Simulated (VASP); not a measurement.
# HfB (P6_3mc) in VASP: relaxation of cell and atoms with LDA

Aim: the relaxation of cell and atoms of HfB with LDA.

All numbers are computed with VASP 6.6.1; they aren't measurements. Logs are shortened: lines on timing, memory, paths and dates and some standing lists are left out, and cuts for length are marked.

**1. The cell of the first run**

It takes space group P6_3mc (No. 186, hexagonal). Conventional cell: a = 3.490 Å, b = 3.490 Å, c = 5.699 Å, α = 90.00°, β = 90.00°, γ = 120.00°. Hf (site symmetry 3m) has 4 B at 2.14 Å within 2.8 Å. B (site symmetry 3m) has 4 Hf at 2.14 Å within 2.8 Å.

**2. Relaxation of cell and atoms, LDA**

The input, INCAR:

```
SYSTEM = HfB
PREC = Accurate
ENCUT = 500
EDIFF = 1E-7
ISMEAR = 1
SIGMA = 0.1
LREAL = .FALSE.
LASPH = .TRUE.
NELM = 120
ALGO = Normal
ISIF = 3
LWAVE = .FALSE.
LCHARG = .FALSE.
IBRION = 2
NSW = 60
EDIFFG = -0.01
GGA_COMPAT = .FALSE.
NELMIN = 4
```

The input, KPOINTS:

```
regular mesh
0
G
  7 7 4
  0 0 0
```

The input, POSCAR:

```
HfB
1.0
    3.4900000000      0.0000000000      0.0000000000
   -1.7450000000      3.0224286592      0.0000000000
    0.0000000000      0.0000000000      5.6991700000
Hf B
2 2
Direct
    0.3333333333      0.6666666667      0.0000000000
    0.6666666667      0.3333333333      0.5000000000
    0.3333333333      0.6666666667      0.3750000000
    0.6666666667      0.3333333333      0.8750000000
```

Potentials or basis: VASP PAW LDA potentials, release 64 (Hf_pv, B).

Command:

```bash
$ cat potpaw_LDA.64/Hf_pv/POTCAR potpaw_LDA.64/B/POTCAR > POTCAR
$ mpirun -np 1 vasp_std > vasp.out
```

OUTCAR:

```text
SYSTEM = HfB
   PREC = Accurate
   ENCUT = 500
   EDIFF = 1E-7
   ISMEAR = 1
   LREAL = .FALSE.
   LASPH = .TRUE.
   NELM = 120
   ISIF = 3
   IBRION = 2
   NSW = 60
   EDIFFG = -0.01
   NELMIN = 4

 ion  position               nearest neighbor table
   1  0.333  0.667  0.000-   4 2.14   4 2.14   4 2.14   3 2.14   2 3.49   2 3.49   2 3.49   2 3.49
                             2 3.49   2 3.49
   2  0.667  0.333  0.500-   3 2.14   3 2.14   3 2.14   4 2.14   1 3.49   1 3.49   1 3.49   1 3.49
                             1 3.49   1 3.49
   3  0.333  0.667  0.375-   2 2.14   2 2.14   2 2.14   1 2.14
   4  0.667  0.333  0.875-   1 2.14   1 2.14   1 2.14   2 2.14

  LATTYP: Found a hexagonal cell.
 ALAT       =     3.4900000000
 C/A-ratio  =     1.6330000000

  Lattice vectors:

 A1 = (   3.4900000000,   0.0000000000,   0.0000000000)
 A2 = (  -1.7450000000,   3.0224286592,   0.0000000000)
 A3 = (   0.0000000000,   0.0000000000,   5.6991700000)

Analysis of symmetry for initial positions (statically):
=====================================================================
 Subroutine PRICEL returns:
 Original cell was already a primitive cell.

 Routine SETGRP: Setting up the symmetry group for a
 hexagonal supercell.

 Subroutine GETGRP returns: Found 12 space group operations
 (whereof  6 operations were pure point group operations)
 out of a pool of 24 trial point group operations.

The static configuration has the point symmetry C_3v.
 The point group associated with its full space group is C_6v.

Analysis of symmetry for dynamics (positions and initial velocities):
=====================================================================
 Subroutine PRICEL returns:
 Original cell was already a primitive cell.

 Routine SETGRP: Setting up the symmetry group for a
 hexagonal supercell.

 Subroutine GETGRP returns: Found 12 space group operations
 (whereof  6 operations were pure point group operations)
 out of a pool of 24 trial point group operations.

The dynamic configuration has the point symmetry C_3v.
 The point group associated with its full space group is C_6v.

 Subroutine INISYM returns: Found 12 space group operations
 (whereof  6 operations are pure point group operations),
 and found     1 'primitive' translations

----------------------------------------------------------------------------------------

                                     Primitive cell

  volume of cell :      60.1164

  direct lattice vectors                    reciprocal lattice vectors
[... 111 lines left out ...]
  volume/ion in A,a.u.               =      15.03       101.42
  Fermi-wavevector in a.u.,A,eV,Ry     =   1.238041  2.339558 20.854258  1.532745
  Thomas-Fermi vector in A             =   2.372583
   LORBIT       =      0    0 simple, 1 ext, 2 COOP (PROOUT), +10 PAW based schemes
   GGA     = CA    functional components
   LHFCALC =     F    Hartree Fock is set to
   AEXX    =    0.0000 exact exchange contribution
   IVDW    =     0    specifies the selected vdW correction
   LEPSILON=     F    determine dielectric tensor
   LRPA    =     F    only Hartree local field effects (RPA)
 conjugate gradient relaxation of ions
 non-spin polarized calculation
 Methfessel and Paxton  Order N= 1 SIGMA  =   0.10
  energy-cutoff  :      500.00
  volume of cell :       60.12
 maximum number of plane-waves:      1542
 NGX is ok and might be reduce to    28

--------------------------------------- Ionic step        1  -------------------------------------------

 number of electron      26.0000006 magnetization

 Free energy of the ion-electron system (eV)
  ---------------------------------------------------
  ext. energy  EPLUGINS =         0.00000000
  ---------------------------------------------------
  free energy    TOTEN  =       -33.60129644 eV

  energy without entropy =      -33.59918665  energy(sigma->0) =      -33.60059318

------------------------ aborting loop because EDIFF is reached ----------------------------------------

  FORCE on cell =-STRESS in cart. coord.  units (eV):
  Direction    XX          YY          ZZ          XY          YZ          ZX
  --------------------------------------------------------------------------------------
  -------------------------------------------------------------------------------------
  Total        7.7030042      7.7030042      5.2654480     -0.0000000      0.0000000      0.0000000
  in kB      205.2946438    205.2946438    140.3307395     -0.0000000      0.0000000      0.0000000
  external PRESSURE =     183.6400090 kB  Pullay stress =       0.0000000 kB
[... 25 lines left out ...]
--------------------------------------- Ionic step        2  -------------------------------------------

 number of electron      25.9999998 magnetization

 E-fermi :   2.2365     XC(G=0): -10.2859

 val. band max:        2.1925797781   @ k =   0.4286   0.0000   0.2500
 cond. band min:       2.2437818657   @ k =   0.2857   0.1429   0.5000
 fundamental gap:      0.0512020876
 Fermi energy:         2.2364654306

 k-point     1 :       0.0000    0.0000    0.0000
  band No.  band energies     occupation
      1     -27.7414      2.00000
      2     -27.6166      2.00000
      3     -27.6166      2.00000
      4     -27.5889      2.00000
      5     -27.5889      2.00000
      6     -27.5792      2.00000
[... 538 lines left out ...]
  FREE ENERGIE OF THE ION-ELECTRON SYSTEM (eV)
  ---------------------------------------------------
  free  energy   TOTEN  =       -34.0596338834 eV

  energy  without entropy=      -34.0580309859  energy(sigma->0) =      -34.05909958

[... ionic steps 4 to 29 ...]

--------------------------------------- Ionic step       30  -------------------------------------------

 number of electron      26.0000002 magnetization

------------------------ aborting loop because EDIFF is reached ----------------------------------------
[... 71 lines left out ...]
--------------------------------------- Ionic step       32  -------------------------------------------

 number of electron      26.0000002 magnetization

 Free energy of the ion-electron system (eV)
  ---------------------------------------------------
  ext. energy  EPLUGINS =         0.00000000
  ---------------------------------------------------
  free energy    TOTEN  =       -35.36629600 eV

  energy without entropy =      -35.36158532  energy(sigma->0) =      -35.36472577

 E-fermi :   2.9572     XC(G=0): -10.9270

 val. band max:        2.9273365891   @ k =   0.2857   0.0000   0.2500
 cond. band min:       2.9844372663   @ k =   0.4286   0.1429   0.2500
 fundamental gap:      0.0571006772
 Fermi energy:         2.9571807300

 k-point     1 :       0.0000    0.0000    0.0000
  band No.  band energies     occupation
      1     -26.4620      2.00000
      2     -26.3499      2.00000
      3     -26.3499      2.00000
      4     -26.1793      2.00000
      5     -26.1793      2.00000
      6     -26.0185      2.00000
[... 500 lines left out ...]
  FREE ENERGIE OF THE ION-ELECTRON SYSTEM (eV)
  ---------------------------------------------------
  free  energy   TOTEN  =       -35.3662960012 eV

  energy  without entropy=      -35.3615853186  energy(sigma->0) =      -35.36472577

 reached required accuracy - stopping structural energy minimisation
```

CONTCAR:

```text
HfB
   1.00000000000000
     4.0177983717257995   -0.0000000000000000    0.0000000000000000
    -2.0088991858628997    3.4795154571870950   -0.0000000000000000
    -0.0000000000000000    0.0000000000000000    4.6879950858460688
  Hf              B
     2     2
Direct
     0.3333333332999970    0.6666666667000030    0.9374710617280814
     0.6666666667000030    0.3333333332999970    0.4374710617280812
     0.3333333332999970    0.6666666667000030    0.4375289382719188
     0.6666666667000030    0.3333333332999970    0.9375289382719186

  0.00000000E+00  0.00000000E+00  0.00000000E+00
  0.00000000E+00  0.00000000E+00  0.00000000E+00
  0.00000000E+00  0.00000000E+00  0.00000000E+00
  0.00000000E+00  0.00000000E+00  0.00000000E+00
```

Run time: 3.6 min. Hardware: 1 thread of Intel Xeon 8481C, shared host; peak memory 0.18 GiB.

Results:

```
Free energy                           : -35.3663 eV
Relaxed volume                        : 16.38 Å³/atom
Relaxed cell                          : a = 4.018 Å, b = 4.018 Å, c = 4.688 Å, α = 90.00°, β = 90.00°, γ = 120.00°
Space group after relaxing (to 0.1 Å) : P6_3/mmc (No. 194)
Energy gained by relaxing             : 441.2 meV/atom
Ionic steps                           : 32
Pressure after relaxing               : 0.0 GPa
Band gap on the k mesh                : zero (bands 13 and 14 overlap by 1.70 eV)
```

Forces in eV/Å, atoms in the order of the input:
```
Hf   0.000  0.000  0.002
Hf   0.000  0.000  0.002
B    0.000  0.000 -0.002
B    0.000  0.000 -0.002
```

Step by step:
```tsv
step	energy change (eV)	largest force (eV/Å)	pressure (GPa)	volume (Å³)
1	0.0000	0.6720	18.36	60.12
2	-0.1477	0.0787	-11.78	76.37
3	-0.4583	0.2970	-1.15	68.39
4	-0.4584	0.3029	-0.84	68.22
5	-0.5389	0.5882	-0.96	68.10
6	-0.7688	1.6594	-0.36	67.43
7	-0.6684	4.0843	8.41	64.55
8	-0.7574	3.6061	5.42	65.50
9	-0.7636	3.6047	5.44	65.50
10	-0.7814	3.5971	5.47	65.51
11	-0.8147	3.5676	5.47	65.52
12	-0.8717	3.4545	5.23	65.52
13	-0.9297	3.2670	6.17	65.43
14	-0.9853	3.0828	5.61	65.53
15	-1.1335	2.6290	4.10	65.83
16	-1.3647	1.9234	1.61	66.44
17	-1.6337	0.9642	-2.23	67.65
18	-1.6316	0.2676	-7.96	70.04
19	-1.6978	0.1597	-5.86	68.99
20	-1.7011	0.2880	-5.22	68.70
21	-1.7231	0.2459	-4.20	68.07
22	-1.7605	0.1044	-0.90	66.19
23	-1.7629	0.0512	0.31	65.56
24	-1.7629	0.0566	0.18	65.62
25	-1.7635	0.0432	0.13	65.63
26	-1.7645	0.0033	-0.03	65.65
27	-1.7641	0.0751	-0.32	65.68
28	-1.7648	0.0276	-0.14	65.66
29	-1.7649	0.0215	-0.05	65.60
30	-1.7649	0.0071	0.17	65.46
31	-1.7650	0.0107	0.11	65.50
32	-1.7650	0.0023	0.01	65.54
```

Final structure:
```xyz
4
Lattice="4.0178 0.0000 0.0000 -2.0089 3.4795 0.0000 0.0000 0.0000 4.6880" Properties=species:S:1:pos:R:3 pbc="T T T"
Hf    0.0000    2.3197    4.3949
Hf    2.0089    1.1598    2.0509
B     0.0000    2.3197    2.0511
B     2.0089    1.1598    4.3951
```

Caveat: a cell axis changed by over 15 % at a fixed basis, so the end point is rough; spin-orbit coupling is left out, which moves the levels of the heavy elements.

The gap in the log of VASP goes by the Fermi energy; the results here count the filled bands.